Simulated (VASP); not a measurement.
# LuSi2Au2 (I4/mmm) in VASP: notebook

Aim: see how the results for LuSi2Au2 move with the level of theory and the settings. Levels: PBE, PBEsol+U. Tasks: single point.

Program: VASP 6.6.1. These are calculated values, not measurements. Logs are shortened: lines on timing, memory, paths and dates and some standing lists are left out, and cuts for length are marked.

## Step 1: The cell of the first run

The structure is tetragonal, space group I4/mmm (No. 139). The conventional cell has a = 4.249 Å, b = 4.249 Å, c = 9.874 Å, α = 90.00°, β = 90.00°, γ = 90.00°. Within 3.3 Å of Au (site symmetry -4m2) lie 4 Si at 2.46 Å and 4 Au at 3.00 Å and 4 Lu at 3.26 Å. Lu (site symmetry 4/mmm) has 10 Si at 3.25 to 3.70 Å and 8 Au at 3.26 Å and 4 Lu at 4.25 Å within 4.3 Å. Si (site symmetry 4mm) has 4 Au at 2.46 Å and 1 Si at 2.47 Å and 4 Lu at 3.25 Å within 3.3 Å.

## Step 2: Single point, PBE

Input file INCAR:

```
PREC = Accurate ; ENCUT = 600
EDIFF = 1E-6 ; ISMEAR = -1
SIGMA = 0.1 ; LREAL = F
LASPH = T ; NELM = 120
ALGO = Normal ; ISIF = 2
LWAVE = F ; LCHARG = F
GGA = PE ; NBANDS = 36
GGA_COMPAT = F
```

Input file KPOINTS:

```
regular mesh
0
Gamma
  5 5 5
```

Input file POSCAR:

```
LuSi2Au2
1.0
    0.0000000000      4.2492040000      0.0000000000
    4.2492040000      0.0000000000      0.0000000000
    2.1246020000      2.1246020000     -4.9371720000
Au Lu Si
2 1 2
Direct
    0.7500000000      0.2500000000      0.5000000000
    0.2500000000      0.7500000000      0.5000000000
    0.0000000000      0.0000000000      0.0000000000
    0.3750000000      0.3750000000      0.2500000000
    0.6250000000      0.6250000000      0.7500000000
```

Potentials or basis: VASP PAW PBE potentials, release 64 (Au, Lu, Si).

Started as:

```sh
cat potpaw_PBE.64/Au/POTCAR potpaw_PBE.64/Lu/POTCAR potpaw_PBE.64/Si/POTCAR > POTCAR
mpirun -np 1 vasp_std > vasp.out
```

OUTCAR:

```text
PREC = Accurate
   ENCUT = 600
   EDIFF = 1E-6
   ISMEAR = -1
   LREAL = F
   LASPH = T
   NELM = 120
   ISIF = 2
   GGA = PE

 ion  position               nearest neighbor table
   1  0.750  0.250  0.500-   4 2.46   4 2.46   5 2.46   5 2.46   2 3.00   2 3.00   2 3.00   2 3.00
                             3 3.26   3 3.26   3 3.26   3 3.26
   2  0.250  0.750  0.500-   4 2.46   4 2.46   5 2.46   5 2.46   1 3.00   1 3.00   1 3.00   1 3.00
                             3 3.26   3 3.26   3 3.26   3 3.26
   3  0.000  0.000  0.000-   5 3.25   5 3.25   5 3.25   4 3.25   5 3.25   4 3.25   4 3.25   4 3.25
                             2 3.26   1 3.26   2 3.26   1 3.26   1 3.26   2 3.26   2 3.26   1 3.26
   4  0.375  0.375  0.250-   1 2.46   2 2.46   2 2.46   1 2.46   5 2.47   3 3.25   3 3.25   3 3.25
                             3 3.25
   5  0.625  0.625  0.750-   2 2.46   1 2.46   1 2.46   2 2.46   4 2.47   3 3.25   3 3.25   3 3.25
                             3 3.25

  LATTYP: Found a body centered tetragonal cell.
 ALAT       =     4.2492040000
 C/A-ratio  =     2.3238102948

  Lattice vectors:

 A1 = (  -2.1246020000,   2.1246020000,   4.9371720000)
 A2 = (   2.1246020000,  -2.1246020000,   4.9371720000)
 A3 = (   2.1246020000,   2.1246020000,  -4.9371720000)

Analysis of symmetry for initial positions (statically):
=====================================================================
 Subroutine PRICEL returns:
 Original cell was already a primitive cell.

 Routine SETGRP: Setting up the symmetry group for a
 body centered tetragonal supercell.

 Subroutine GETGRP returns: Found 16 space group operations
 (whereof 16 operations were pure point group operations)
 out of a pool of 16 trial point group operations.

The static configuration has the point symmetry D_4h.

Analysis of symmetry for dynamics (positions and initial velocities):
=====================================================================
 Subroutine PRICEL returns:
 Original cell was already a primitive cell.

 Routine SETGRP: Setting up the symmetry group for a
 body centered tetragonal supercell.

 Subroutine GETGRP returns: Found 16 space group operations
 (whereof 16 operations were pure point group operations)
 out of a pool of 16 trial point group operations.

The dynamic configuration has the point symmetry D_4h.

 Subroutine INISYM returns: Found 16 space group operations
 (whereof 16 operations are pure point group operations),
 and found     1 'primitive' translations
[... 93 lines left out ...]
   NELM   =    120;   NELMIN=  2; NELMDL= -5     # of ELM steps
   EDIFF  = 0.1E-05   stopping-criterion for ELM
   LREAL  =      F    real-space projection
   EDIFFG = 0.1E-04   stopping-criterion for IOM
   NSW    =      0    number of steps for IOM
   IBRION =     -1    ionic relax: 0-MD 1-quasi-New 2-CG
   NFREE  =      0    steps in history (QN), initial steepest desc. (CG)
   ISIF   =      2    stress and relaxation
   ISYM   =      2    0-nonsym 1-usesym 2-fastsym
   POTIM  = 0.5000    time-step for ionic-motion
   TEBEG  =    0.0;   TEEND  =   0.0 temperature during run
   PSTRESS=    0.0 pullay stress
   NELECT =      55.0000    total number of electrons
   NUPDOWN=      -1.0000    fix difference up-down
   EMIN   =  10.00;   EMAX   =-10.00  energy-range for DOS
   EFERMI =   0.00;   METHOD = LEGACY
   ISMEAR =    -1;   SIGMA  =   0.10  broadening in eV -4-tet -1-fermi 0-gaus
   EFERMI_NEDOS =   21; number of points for ismear=-14 and -15
   IALGO  =     38    algorithm
   IMIX   =      4    mixing-type and parameters
     AMIX     =   0.40;   BMIX     =  1.00
     AMIX_MAG =   1.60;   BMIX_MAG =  1.00
  volume/ion in A,a.u.               =      17.83       120.32
  Fermi-wavevector in a.u.,A,eV,Ry     =   1.393685  2.633683 26.427379  1.942358
  Thomas-Fermi vector in A             =   2.517307
   LORBIT       =      0    0 simple, 1 ext, 2 COOP (PROOUT), +10 PAW based schemes
   GGA     = PE    functional components
   LHFCALC =     F    Hartree Fock is set to
   AEXX    =    0.0000 exact exchange contribution
   IVDW    =     0    specifies the selected vdW correction
   LEPSILON=     F    determine dielectric tensor
   LRPA    =     F    only Hartree local field effects (RPA)
 non-spin polarized calculation
  energy-cutoff  :      600.00
  volume of cell :       89.14
 maximum number of plane-waves:      3003
 NGX is ok and might be reduce to    36

 number of electron      55.0000006 magnetization

 Free energy of the ion-electron system (eV)
  ---------------------------------------------------
  ext. energy  EPLUGINS =         0.00000000
  ---------------------------------------------------
  free energy    TOTEN  =       -23.80562492 eV

  energy without entropy =      -23.77281623  energy(sigma->0) =      -23.78922057

 E-fermi :   8.4248     XC(G=0): -11.7073

 val. band max:        8.3906016818   @ k =   0.4000   0.0000   0.2000
 cond. band min:       8.5722100842   @ k =  -0.2000  -0.2000   0.2000
 fundamental gap:      0.1816084024
 Fermi energy:         8.4247947651

 k-point     1 :       0.0000    0.0000    0.0000
  band No.  band energies     occupation
      1     -48.6222      2.00000
      2     -19.2937      2.00000
      3     -19.2510      2.00000
      4     -19.2510      2.00000
      5      -3.9263      2.00000
      6      -1.2336      2.00000
[... 691 lines left out ...]
     35      11.7804      0.00000
     36      12.7038      0.00000

------------------------ aborting loop because EDIFF is reached ----------------------------------------

  FORCE on cell =-STRESS in cart. coord.  units (eV):
  Direction    XX          YY          ZZ          XY          YZ          ZX
  --------------------------------------------------------------------------------------
  -------------------------------------------------------------------------------------
  Total        4.9548740      4.9548740      0.9822701      0.0000000     -0.0000000      0.0000000
  in kB       89.0532514     89.0532514     17.6542024      0.0000000     -0.0000000      0.0000000
  external PRESSURE =      65.2535684 kB  Pullay stress =       0.0000000 kB

 VOLUME and BASIS-vectors are now :
 -----------------------------------------------------------------------------
  energy-cutoff  :      600.00
  volume of cell :       89.14
      direct lattice vectors                 reciprocal lattice vectors
     0.000000000  4.249204000  0.000000000     0.000000000  0.235338195  0.101272550
     4.249204000  0.000000000  0.000000000     0.235338195  0.000000000  0.101272550
     2.124602000  2.124602000 -4.937172000     0.000000000  0.000000000 -0.202545101

 POSITION                                       TOTAL-FORCE (eV/Angst)
 -----------------------------------------------------------------------------------
      2.12460      4.24920     -2.46859         0.000000      0.000000      0.000000
      4.24920      2.12460     -2.46859         0.000000      0.000000     -0.000000
      0.00000      0.00000      0.00000        -0.000000     -0.000000      0.000000
      2.12460      2.12460     -1.23429        -0.000000     -0.000000      2.322231
      4.24920      4.24920     -3.70288         0.000000      0.000000     -2.322231
 -----------------------------------------------------------------------------------
    total drift:                               -0.000000      0.000000     -0.000000

  FREE ENERGIE OF THE ION-ELECTRON SYSTEM (eV)
  ---------------------------------------------------
  free  energy   TOTEN  =       -23.8056249152 eV

  energy  without entropy=      -23.7728162255  energy(sigma->0) =      -23.78922057
```

OSZICAR:

```text
N       E                     dE             d eps       ncg     rms          rms(c)
DAV:   1     0.388361370785E+03    0.38836E+03   -0.25574E+04  1920   0.460E+03
DAV:   2     0.177452770665E+02   -0.37062E+03   -0.35241E+03  1568   0.695E+02
DAV:   3    -0.241873312367E+02   -0.41933E+02   -0.40702E+02  1392   0.127E+02
DAV:   4    -0.264704371471E+02   -0.22831E+01   -0.22552E+01  1900   0.287E+01
DAV:   5    -0.265445223903E+02   -0.74085E-01   -0.73945E-01  1800   0.414E+00    0.182E+01
DAV:   6    -0.239731517785E+02    0.25714E+01   -0.12602E+01  1724   0.320E+01    0.121E+01
DAV:   7    -0.238601986055E+02    0.11295E+00   -0.12007E+00  1988   0.147E+01    0.608E+00
DAV:   8    -0.238109824023E+02    0.49216E-01   -0.15827E-01  1968   0.401E+00    0.843E-01
DAV:   9    -0.238052567949E+02    0.57256E-02   -0.30445E-02  2000   0.391E+00    0.354E-01
DAV:  10    -0.238056208518E+02   -0.36406E-03   -0.30868E-03  1576   0.289E-01    0.121E-01
DAV:  11    -0.238056334466E+02   -0.12595E-04   -0.27021E-04  1960   0.313E-01    0.324E-02
DAV:  12    -0.238056240133E+02    0.94333E-05   -0.51843E-05  1984   0.143E-01    0.965E-03
DAV:  13    -0.238056253039E+02   -0.12906E-05   -0.52639E-06  1840   0.392E-02    0.383E-03
DAV:  14    -0.238056249152E+02    0.38870E-06   -0.39942E-07   800   0.143E-02
   1 F= -.23805625E+02 E0= -.23789221E+02  d E =-.328087E-01
```

Wall time 67 s (1 thread of Intel Xeon 8481C, shared host); peak memory 0.29 GiB.

What came out:

| Property | Result |
| --- | --- |
| Free energy | -23.8056 eV |
| Pressure | 6.5 GPa |
| Largest force | 2.322 eV/Å |
| Band gap on the k mesh | zero (an odd number of electrons rules out a gap without spin polarisation) |

Forces on the atoms (eV/Å):
```
Au   0.000  0.000  0.000
Au   0.000  0.000  0.000
Lu   0.000  0.000  0.000
Si   0.000  0.000  2.322
Si   0.000  0.000 -2.322
```

Levels at points of the mesh, in eV from the Fermi level:
```csv
k point,band 25,band 26,band 27,band 28,band 29,band 30
"(0.00, 0.00, 0.00)",-2.59,-2.59,-0.89,0.64,0.80,0.80
```

Caveat: the stress differs along the axes, from 2 to 9 GPa; spin-orbit coupling is left out, which moves the levels of the heavy elements; forces of over 1 eV/Å act on the atoms, so gaps and moduli don't describe the material at rest.

## Step 3: Single point, PBE

Input file INCAR:

```
SYSTEM = LuSi2Au2
  PREC = Accurate
  ENCUT = 600
  EDIFF = 1E-6
  ISMEAR = -1
  SIGMA = 0.1
  LREAL = .False.
  LASPH = .True.
  NELM = 120
  ALGO = Normal
  ISIF = 2
  LWAVE = .False.
  LCHARG = .False.
  GGA = PE
  NBANDS = 36
  GGA_COMPAT = .False.
```

Input file KPOINTS:

```
regular mesh
0
Gamma
  5 5 5
  0 0 0
```

POSCAR is that of step 2.

Potentials or basis: VASP PAW PBE potentials, release 64 (Au, Lu, Si).

Started as:

```sh
cat potpaw_PBE.64/Au/POTCAR potpaw_PBE.64/Lu/POTCAR potpaw_PBE.64/Si/POTCAR > POTCAR
mpirun -np 1 vasp_std > vasp.out
```

Run time: 70 s. Hardware: 1 thread of Intel Xeon 8481C, shared host; peak memory 0.29 GiB.

Results (log left out):

```yaml
Free_energy: -23.8056 eV
Pressure: 6.5 GPa
Largest_force: 2.322 eV/Å
Band_gap_on_the_k_mesh: zero (an odd number of electrons rules out a gap without spin polarisation)
```

Forces on the atoms (eV/Å):
```
Au   0.000  0.000  0.000
Au   0.000  0.000  0.000
Lu   0.000  0.000  0.000
Si   0.000  0.000  2.322
Si   0.000  0.000 -2.322
```

Stress tensor (GPa, compression positive):
```
8.91 0.00 0.00
0.00 8.91 0.00
0.00 0.00 1.77
```

Levels at points of the mesh, in eV from the Fermi level:
```tsv
k point	band 23	band 24	band 25	band 26	band 27	band 28	band 29	band 30	band 31	band 32
(0.00, 0.00, 0.00)	-3.93	-3.74	-2.59	-2.59	-0.89	0.64	0.80	0.80	1.67	2.27
```

Caveat: the stress differs along the axes, from 2 to 9 GPa; spin-orbit coupling is left out, which moves the levels of the heavy elements; forces of over 1 eV/Å act on the atoms, so gaps and moduli don't describe the material at rest.

## Step 4: Single point, PBEsol+U

Input file INCAR:

```
SYSTEM = LuSi2Au2
  PREC = Accurate
  ENCUT = 600
  EDIFF = 1E-6
  ISMEAR = -1
  SIGMA = 0.1
  LREAL = .FALSE.
  LASPH = .TRUE.
  NELM = 200
  ALGO = Normal
  ISIF = 2
  LWAVE = .FALSE.
  LCHARG = .FALSE.
  LMAXMIX = 4
  LDAU = .TRUE.
  LDAUTYPE = 2
  LDAUL = 2 -1 -1
  LDAUU = 5 0 0
  LDAUJ = 0 0 0
  LDAUPRINT = 1
  GGA = PS
  NBANDS = 36
  GGA_COMPAT = .FALSE.
```

Input file KPOINTS:

```
regular mesh
0
G
  5 5 5
  0 0 0
```

POSCAR is that of step 3.

Potentials or basis: VASP PAW PBE potentials, release 64 (Au, Lu, Si).

Started as:

```sh
cat potpaw_PBE.64/Au/POTCAR potpaw_PBE.64/Lu/POTCAR potpaw_PBE.64/Si/POTCAR > POTCAR
mpirun -np 1 vasp_std > vasp.out
```

OUTCAR:

```text
SYSTEM = LuSi2Au2
   PREC = Accurate
   ENCUT = 600
   EDIFF = 1E-6
   ISMEAR = -1
   LREAL = .FALSE.
   LASPH = .TRUE.
   NELM = 200
   ISIF = 2
   GGA = PS

 ion  position               nearest neighbor table
   1  0.750  0.250  0.500-   4 2.46   4 2.46   5 2.46   5 2.46   2 3.00   2 3.00   2 3.00   2 3.00
                             3 3.26   3 3.26   3 3.26   3 3.26
   2  0.250  0.750  0.500-   4 2.46   4 2.46   5 2.46   5 2.46   1 3.00   1 3.00   1 3.00   1 3.00
                             3 3.26   3 3.26   3 3.26   3 3.26
   3  0.000  0.000  0.000-   5 3.25   5 3.25   5 3.25   4 3.25   5 3.25   4 3.25   4 3.25   4 3.25
                             2 3.26   1 3.26   2 3.26   1 3.26   1 3.26   2 3.26   2 3.26   1 3.26
   4  0.375  0.375  0.250-   1 2.46   2 2.46   2 2.46   1 2.46   5 2.47   3 3.25   3 3.25   3 3.25
[... 972 lines left out ...]
  Total        0.7856882      0.7856882     -1.6682211      0.0000000     -0.0000000      0.0000000
  in kB       14.1210623     14.1210623    -29.9827027      0.0000000     -0.0000000      0.0000000
  external PRESSURE =      -0.5801927 kB  Pullay stress =       0.0000000 kB

 VOLUME and BASIS-vectors are now :
 -----------------------------------------------------------------------------
  energy-cutoff  :      600.00
  volume of cell :       89.14
      direct lattice vectors                 reciprocal lattice vectors
     0.000000000  4.249204000  0.000000000     0.000000000  0.235338195  0.101272550
     4.249204000  0.000000000  0.000000000     0.235338195  0.000000000  0.101272550
     2.124602000  2.124602000 -4.937172000     0.000000000  0.000000000 -0.202545101

 POSITION                                       TOTAL-FORCE (eV/Angst)
 -----------------------------------------------------------------------------------
      2.12460      4.24920     -2.46859        -0.000000     -0.000000      0.000000
      4.24920      2.12460     -2.46859         0.000000     -0.000000      0.000000
      0.00000      0.00000      0.00000         0.000000      0.000000      0.000000
      2.12460      2.12460     -1.23429        -0.000000     -0.000000      1.967551
      4.24920      4.24920     -3.70288         0.000000      0.000000     -1.967551
 -----------------------------------------------------------------------------------
    total drift:                               -0.000000      0.000000     -0.000000

  FREE ENERGIE OF THE ION-ELECTRON SYSTEM (eV)
  ---------------------------------------------------
  free  energy   TOTEN  =       -21.6039615725 eV

  energy  without entropy=      -21.5685071809  energy(sigma->0) =      -21.58623438
```

OSZICAR:

```text
N       E                     dE             d eps       ncg     rms          rms(c)
DAV:   1     0.396101433967E+03    0.39610E+03   -0.25760E+04  1912   0.459E+03
DAV:   2     0.200686087653E+02   -0.37603E+03   -0.35699E+03  1580   0.680E+02
DAV:   3    -0.211244356348E+02   -0.41193E+02   -0.40108E+02  1428   0.127E+02
DAV:   4    -0.231675352042E+02   -0.20431E+01   -0.20240E+01  1904   0.265E+01
DAV:   5    -0.232304605773E+02   -0.62925E-01   -0.62825E-01  1864   0.397E+00    0.198E+01
DAV:   6    -0.217430952258E+02    0.14874E+01   -0.52374E+00  1708   0.180E+01    0.111E+01
DAV:   7    -0.216349519451E+02    0.10814E+00   -0.50490E-01  1888   0.690E+00    0.457E+00
DAV:   8    -0.216044972458E+02    0.30455E-01   -0.73760E-02  1976   0.256E+00    0.643E-01
DAV:   9    -0.216038272153E+02    0.67003E-03   -0.39800E-03  1960   0.677E-01    0.259E-01
DAV:  10    -0.216039751813E+02   -0.14797E-03   -0.77267E-04  1852   0.204E-01    0.570E-02
DAV:  11    -0.216039608969E+02    0.14284E-04   -0.84942E-05  1644   0.556E-02    0.198E-02
DAV:  12    -0.216039615725E+02   -0.67558E-06   -0.52678E-06  1600   0.437E-02
   1 F= -.21603962E+02 E0= -.21586234E+02  d E =-.354544E-01
```

stdout:

```text
POSCAR found type information on POSCAR AuLuSi
 POSCAR found :  3 types and       5 ions
 scaLAPACK will be used
 -----------------------------------------------------------------------------
|                                                                             |
|                                                                             |
|     You enforced a specific xc type in the INCAR file but a different       |
|     I HOPE YOU KNOW WHAT YOU ARE DOING!                                     |
|                                                                             |
 -----------------------------------------------------------------------------

 LDA part: xc-table for (Slater+PW92), standard interpolation
 POSCAR, INCAR and KPOINTS ok, starting setup
 FFT: planning ... GRIDC
 FFT: planning ... GRID_SOFT
 FFT: planning ... GRID
 WAVECAR not read
 entering main loop
```

Run time: 57 s. Hardware: 1 thread of Intel Xeon 8481C, shared host; peak memory 0.29 GiB.

What came out:

* Free energy: -21.6040 eV
* Pressure: -0.1 GPa
* Largest force: 1.968 eV/Å
* Band gap on the k mesh: zero (an odd number of electrons rules out a gap without spin polarisation)

Forces on the atoms (eV/Å):
```
Au   0.000  0.000  0.000
Au   0.000  0.000  0.000
Lu   0.000  0.000  0.000
Si   0.000  0.000  1.968
Si   0.000  0.000 -1.968
```

Levels at points of the mesh, in eV from the Fermi level:
| k point | band 24 | band 25 | band 26 | band 27 | band 28 | band 29 | band 30 | band 31 |
| --- | --- | --- | --- | --- | --- | --- | --- | --- |
| (0.00, 0.00, 0.00) | -4.16 | -2.38 | -2.38 | -0.79 | 0.74 | 0.74 | 0.91 | 1.65 |

Eigenvalues of the final occupation matrices:
| site | spin | trace | eigenvalues |
| --- | --- | --- | --- |
| site 1 d | 1 | 4.48 | 0.88 0.88 0.88 0.91 0.93 |
| site 1 d | 2 | 4.48 | 0.88 0.88 0.88 0.91 0.93 |
| site 2 d | 1 | 4.48 | 0.88 0.88 0.88 0.91 0.93 |
| site 2 d | 2 | 4.48 | 0.88 0.88 0.88 0.91 0.93 |

Caveat: the PAW data sets were made with another functional, which shifts forces and pressure a little; spin-orbit coupling is left out, which moves the levels of the heavy elements; U without spin polarisation on a metal has little footing; the U is typed as a test and isn't derived for this compound.

The gap in the log of VASP goes by the Fermi energy; the results here count the filled bands.